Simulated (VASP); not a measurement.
CdS:

```
CELL_PARAMETERS angstrom
0.00000 2.75324 2.75324
2.75324 0.00000 2.75324
2.75324 2.75324 0.00000
ATOMIC_POSITIONS crystal
Cd 0.00000 0.00000 0.00000
S 0.50000 0.50000 0.50000
```

| Quantity | Value |
| --- | --- |
| Program | VASP 6.6.1 |
| Task | relaxation of cell and atoms |
| Functional | PBEsol |
| Dispersion | D4 |
| Potentials or basis | VASP PAW PBE potentials, release 64 (Cd, S) |
| Cutoff | 600 eV |
| k mesh | 8 × 8 × 8 |
| Occupations | fermi-dirac, width 0.05 eV |
| Spin | no spin polarisation |

At the start: pressure -5.6 GPa; volume 20.87 Å³/atom.

Where does the relaxation end?

Over 3 steps the energy falls by 28.3 meV/atom and the volume is 19.36 Å³/atom (-7.2 %); space group Fm-3m (No. 225, to 0.05 Å).

The path:
| step | energy change (eV) | largest force (eV/Å) | pressure (GPa) | volume (Å³) |
| --- | --- | --- | --- | --- |
| 1 | 0.0000 | 0.0000 | -5.58 | 41.74 |
| 2 | -0.0451 | 0.0000 | 3.11 | 37.50 |
| 3 | -0.0565 | 0.0000 | 0.00 | 38.73 |

Final structure:
```yaml
crystal:
  lattice:
    - [0.00000, 2.68531, 2.68531]
    - [2.68531, 0.00000, 2.68531]
    - [2.68531, 2.68531, 0.00000]
  atoms:
    - { symbol: Cd, position: [0.00000, 0.00000, 0.00000] }
    - { symbol: S, position: [0.50000, 0.50000, 0.50000] }
```

Caveat: the PAW data sets were made with another functional, which shifts forces and pressure a little; pairwise dispersion overbinds metals, which lowers pressure and volume.

Timing: the PBEsol+D4 cell relaxation behind this (2 atoms in its input) took 38 s of wall time on one MPI rank of Intel Xeon Platinum 8488C (Sapphire Rapids). The command was `mpirun -np 1 vasp_std > vasp.out`. The host was shared, so the time is rough.
